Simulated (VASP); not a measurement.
# Cr (Im-3m) in VASP: notebook

Runs on Cr. Level: r2SCAN. Tasks: single point.

Program: VASP 6.6.1. These are calculated values, not measurements. Logs are shortened: lines on timing, memory, paths and dates and some standing lists are left out, and cuts for length are marked.

## (1) The cell of the first run

Symmetry: Im-3m, No. 229, cubic system. The conventional cell has a = 2.830 Å, b = 2.830 Å, c = 2.830 Å, α = 90.00°, β = 90.00°, γ = 90.00°. Cr (site symmetry m-3m) has 14 Cr at 2.45 to 2.83 Å within 3.2 Å.

## (2) Single point, r2SCAN

POSCAR reads:

```
Cr
1.0
   -1.4149597590      1.4149597590      1.4149597590
    1.4149597590     -1.4149597590      1.4149597590
    1.4149597590      1.4149597590     -1.4149597590
Cr
1
Direct
    0.0000000000      0.0000000000      0.0000000000
```

INCAR.step1 reads:

```
SYSTEM = Cr
ALGO = Normal
EDIFF = 1E-4
ENCUT = 520
GGA = PE
ISMEAR = 0
LASPH = .TRUE.
LCHARG = .FALSE.
LREAL = .FALSE.
LWAVE = .TRUE.
NBANDS = 12
NELM = 80
PREC = Accurate
SIGMA = 1.0
```

INCAR.step2 reads:

```
SYSTEM = Cr
ALGO = Normal
EDIFF = 1E-7
ENCUT = 520
ISIF = 2
ISMEAR = 0
ISTART = 1
LASPH = .TRUE.
LCHARG = .TRUE.
LELF = .TRUE.
LMIXTAU = .TRUE.
LREAL = .FALSE.
LVHAR = .TRUE.
LWAVE = .FALSE.
METAGGA = R2SCAN
NBANDS = 12
NELM = 80
PREC = Accurate
SIGMA = 1.0
```

KPOINTS reads:

```
k-points
0
G
  15 15 15
  0 0 0
```

Potentials or basis: VASP PAW PBE potentials, release 64 (Cr_pv).

Started as:

```
cat potpaw_PBE.64/Cr_pv/POTCAR > POTCAR
cp INCAR.step1 INCAR
mpirun -np 1 vasp_std > vasp.out
cp INCAR.step2 INCAR
mpirun -np 1 vasp_std > vasp.out
```

OUTCAR:

```text
SYSTEM = Cr
   EDIFF = 1E-7
   ENCUT = 520
   ISIF = 2
   ISMEAR = 0
   ISTART = 1
   LASPH = .TRUE.
   LREAL = .FALSE.
   METAGGA = R2SCAN
   NELM = 80
   PREC = Accurate

 ion  position               nearest neighbor table
   1  0.000  0.000  0.000-

  LATTYP: Found a body centered cubic cell.
 ALAT       =     2.8299195180

  Lattice vectors:

 A1 = (  -1.4149597590,   1.4149597590,   1.4149597590)
 A2 = (   1.4149597590,  -1.4149597590,   1.4149597590)
 A3 = (   1.4149597590,   1.4149597590,  -1.4149597590)

Analysis of symmetry for initial positions (statically):
=====================================================================
 Subroutine PRICEL returns:
 Original cell was already a primitive cell.

 Routine SETGRP: Setting up the symmetry group for a
 body centered cubic supercell.

 Subroutine GETGRP returns: Found 48 space group operations
 (whereof 48 operations were pure point group operations)
 out of a pool of 48 trial point group operations.

The static configuration has the point symmetry O_h .

Analysis of symmetry for dynamics (positions and initial velocities):
=====================================================================
 Subroutine PRICEL returns:
 Original cell was already a primitive cell.

 Routine SETGRP: Setting up the symmetry group for a
 body centered cubic supercell.

 Subroutine GETGRP returns: Found 48 space group operations
 (whereof 48 operations were pure point group operations)
 out of a pool of 48 trial point group operations.

The dynamic configuration has the point symmetry O_h .

 Subroutine INISYM returns: Found 48 space group operations
 (whereof 48 operations are pure point group operations),
 and found     1 'primitive' translations

----------------------------------------------------------------------------------------

                                     Primitive cell

  volume of cell :      11.3316

  direct lattice vectors                    reciprocal lattice vectors
    -1.414959759  1.414959759  1.414959759     0.000000000  0.353366940  0.353366940
     1.414959759 -1.414959759  1.414959759     0.353366940  0.000000000  0.353366940
     1.414959759  1.414959759 -1.414959759     0.353366940  0.353366940  0.000000000

  length of vectors
     2.450782193  2.450782193  2.450782193     0.499736319  0.499736319  0.499736319

  position of ions in fractional coordinates (direct lattice)
     0.000000000  0.000000000  0.000000000

  ion indices of the primitive-cell ions
   primitive index   ion index
                 1           1

----------------------------------------------------------------------------------------

 KPOINTS: k-points

Automatic generation of k-mesh.
 Grid dimensions read from file:
 generate k-points for:   15   15   15

 Generating k-lattice:

  Cartesian coordinates                     Fractional coordinates (reciprocal lattice)
     0.000000000  0.023557796  0.023557796     0.066666667  0.000000000  0.000000000
     0.023557796  0.000000000  0.023557796     0.000000000  0.066666667  0.000000000
     0.023557796  0.023557796  0.000000000     0.000000000  0.000000000  0.066666667

  Length of vectors
     0.033315755  0.033315755  0.033315755

  Shift w.r.t. Gamma in fractional coordinates (k-lattice)
     0.000000000  0.000000000  0.000000000

 Subroutine IBZKPT returns following result:
 ===========================================

 Found    120 irreducible k-points:

 Following reciprocal coordinates:
            Coordinates               Weight
  0.000000  0.000000  0.000000      1.000000
  0.066667  0.000000  0.000000     12.000000
  0.133333  0.000000  0.000000     12.000000
  0.200000  0.000000  0.000000     12.000000
  0.266667  0.000000  0.000000     12.000000
  0.333333  0.000000  0.000000     12.000000
[... 16 lines left out ...]
  0.333333  0.200000 -0.000000     48.000000
  0.400000  0.200000  0.000000     24.000000
 [... further k-points ...]
   k-points           NKPTS =    120   k-points in BZ     NKDIM =    120   number of bands    NBANDS=     12
   number of dos      NEDOS =    301   number of ions     NIONS =      1
   total plane-waves  NPLWV =   5832
   dimension x,y,z NGX =    18 NGY =   18 NGZ =   18
   dimension x,y,z NGXF=    36 NGYF=   36 NGZF=   36
   ions per type =               1
   NGX,Y,Z   is equivalent  to a cutoff of  12.21, 12.21, 12.21 a.u.
   NGXF,Y,Z  is equivalent  to a cutoff of  24.42, 24.42, 24.42 a.u.
 SYSTEM =  Cr
   PREC   = accura    normal or accurate (medium, high low for compatibility)
   ISTART =      1    job   : 0-new  1-cont  2-samecut
   ICHARG =      0    charge: 1-file 2-atom 10-const
   ISPIN  =      1    spin polarized calculation?
   LNONCOLLINEAR =      F non collinear calculations
   LSORBIT =      F    spin-orbit coupling
   LASPH  =      T    aspherical Exc in radial PAW
   ENCUT  =  520.0 eV  38.22 Ry    6.18 a.u.   4.56  4.56  4.56*2*pi/ulx,y,z
   NELM   =     80;   NELMIN=  2; NELMDL=  0     # of ELM steps
   EDIFF  = 0.1E-06   stopping-criterion for ELM
   LREAL  =      F    real-space projection
   EDIFFG = 0.1E-05   stopping-criterion for IOM
   NSW    =      0    number of steps for IOM
   IBRION =     -1    ionic relax: 0-MD 1-quasi-New 2-CG
   NFREE  =      0    steps in history (QN), initial steepest desc. (CG)
   ISIF   =      2    stress and relaxation
   ISYM   =      2    0-nonsym 1-usesym 2-fastsym
   POTIM  = 0.5000    time-step for ionic-motion
   TEBEG  =    0.0;   TEEND  =   0.0 temperature during run
   PSTRESS=    0.0 pullay stress
   NELECT =      12.0000    total number of electrons
   NUPDOWN=      -1.0000    fix difference up-down
   EMIN   =  10.00;   EMAX   =-10.00  energy-range for DOS
   EFERMI =   0.00;   METHOD = LEGACY
   ISMEAR =     0;   SIGMA  =   1.00  broadening in eV -4-tet -1-fermi 0-gaus
   EFERMI_NEDOS =   21; number of points for ismear=-14 and -15
   IALGO  =     38    algorithm
   IMIX   =      4    mixing-type and parameters
     AMIX     =   0.40;   BMIX     =  1.00
     AMIX_MAG =   1.60;   BMIX_MAG =  1.00
  volume/ion in A,a.u.               =      11.33        76.47
  Fermi-wavevector in a.u.,A,eV,Ry     =   1.668673  3.153334 37.884995  2.784469
  Thomas-Fermi vector in A             =   2.754479
   LORBIT       =      0    0 simple, 1 ext, 2 COOP (PROOUT), +10 PAW based schemes
   METAGGA = R2SCAN    functional components
   LHFCALC =     F    Hartree Fock is set to
   AEXX    =    0.0000 exact exchange contribution
   IVDW    =     0    specifies the selected vdW correction
   LEPSILON=     F    determine dielectric tensor
   LRPA    =     F    only Hartree local field effects (RPA)
 non-spin polarized calculation
 Gauss-broadening in eV      SIGMA  =   1.00
  energy-cutoff  :      520.00
  volume of cell :       11.33
 maximum number of plane-waves:       321
   NGX =  9   NGY =  9   NGZ =  9

 number of electron      12.0000006 magnetization

 Free energy of the ion-electron system (eV)
  ---------------------------------------------------
  ext. energy  EPLUGINS =         0.00000000
  ---------------------------------------------------
  free energy    TOTEN  =       -14.99643487 eV

  energy without entropy =      -14.53506128  energy(sigma->0) =      -14.76574808

 E-fermi :  11.1277     XC(G=0): -15.0973

 val. band max:       11.1148882675   @ k =  -0.4667  -0.4667   0.2667
 cond. band min:      11.1307885088   @ k =  -0.2667   0.3333   0.2000
 fundamental gap:      0.0159002414
 Fermi energy:        11.1277411798

 k-point     1 :       0.0000    0.0000    0.0000
  band No.  band energies     occupation
      1     -33.0197      2.00000
      2     -33.0197      2.00000
      3     -33.0197      2.00000
      4       2.7141      2.00000
      5      10.2848      1.76680
      6      10.2849      1.76675
      7      10.2849      1.76675
      8      12.6904      0.02711
      9      12.6904      0.02711
     10      14.5149      0.00000
     11      34.4366      0.00000
     12      34.4367      0.00000

 k-point     2 :       0.0667    0.0000    0.0000
  band No.  band energies     occupation
      1     -33.0661      2.00000
      2     -33.0337      2.00000
      3     -33.0200      2.00000
      4       2.9217      2.00000
      5      10.2025      1.80931
      6      10.2691      1.77535
      7      10.4253      1.67951
      8      12.5970      0.03772
      9      12.6955      0.02661
     10      14.5144      0.00000
     11      33.9690      0.00000
     12      34.3801      0.00000

 k-point     3 :       0.1333    0.0000    0.0000
  band No.  band energies     occupation
      1     -33.1961      2.00000
      2     -33.0731      2.00000
      3     -33.0209      2.00000
      4       3.5187      2.00000
      5       9.9752      1.89688
      6      10.1936      1.81352
      7      10.8333      1.32285
      8      12.3997      0.07204
      9      12.7149      0.02479
     10      14.5132      0.00000
     11      32.6579      0.00000
     12      34.0121      0.00000
[... 286 lines left out ...]
 k-point    23 :       0.3333    0.2000   -0.0000
  band No.  band energies     occupation
      1     -33.8977      2.00000
      2     -33.4558      2.00000
      3     -33.1190      2.00000
      4       7.4350      2.00000
      5       8.7176      1.99935
      6       9.8248      1.93462
      7      12.4882      0.05436
      8      13.1959      0.00345
      9      14.4464      0.00000
     10      16.5227      0.00000
     11      22.7300      0.00000
     12      26.1110      0.00000

 k-point    24 :       0.4000    0.2000    0.0000
  band No.  band energies     occupation
      1     -33.9141      2.00000
      2     -33.4835      2.00000
      3     -33.1210      2.00000
      4       7.4215      2.00000
      5       8.7030      1.99939
      6       9.9914      1.89195
      7      12.5581      0.04309
      8      13.2356      0.00287
      9      14.4418      0.00000
     10      17.2274      0.00000
     11      21.6939      0.00000
     12      25.8864      0.00000

 [... further k-points ...]
[... 5 lines left out ...]
  --------------------------------------------------------------------------------------
  -------------------------------------------------------------------------------------
  Total        0.2922508      0.2922508      0.2922508      0.0000000     -0.0000000      0.0000000
  in kB       41.3213000     41.3213000     41.3213000      0.0000000     -0.0000000      0.0000000
  external PRESSURE =      41.3213000 kB  Pullay stress =       0.0000000 kB

 VOLUME and BASIS-vectors are now :
 -----------------------------------------------------------------------------
  energy-cutoff  :      520.00
  volume of cell :       11.33
      direct lattice vectors                 reciprocal lattice vectors
    -1.414959759  1.414959759  1.414959759     0.000000000  0.353366940  0.353366940
     1.414959759 -1.414959759  1.414959759     0.353366940  0.000000000  0.353366940
     1.414959759  1.414959759 -1.414959759     0.353366940  0.353366940  0.000000000

 POSITION                                       TOTAL-FORCE (eV/Angst)
 -----------------------------------------------------------------------------------
      0.00000      0.00000      0.00000        -0.000000      0.000000      0.000000
 -----------------------------------------------------------------------------------
    total drift:                                0.000000     -0.000000      0.000000

  FREE ENERGIE OF THE ION-ELECTRON SYSTEM (eV)
  ---------------------------------------------------
  free  energy   TOTEN  =       -14.9964348737 eV

  energy  without entropy=      -14.5350612780  energy(sigma->0) =      -14.76574808
```

Wall time 40 s (1 thread of Intel Xeon 6975P-C, shared host); peak memory 0.13 GiB.

Results:

| Property | Result |
| --- | --- |
| Free energy | -14.9964 eV |
| Pressure | 4.1 GPa |
| Band gap on the k mesh | zero (band 6 reaches 13.71 eV, above the bottom of band 7 at 10.28 eV) |

Caveat: the PAW data sets were made with another functional, which shifts forces and pressure a little; the run has no spin polarisation.

(Continued in part 2 of 2.)
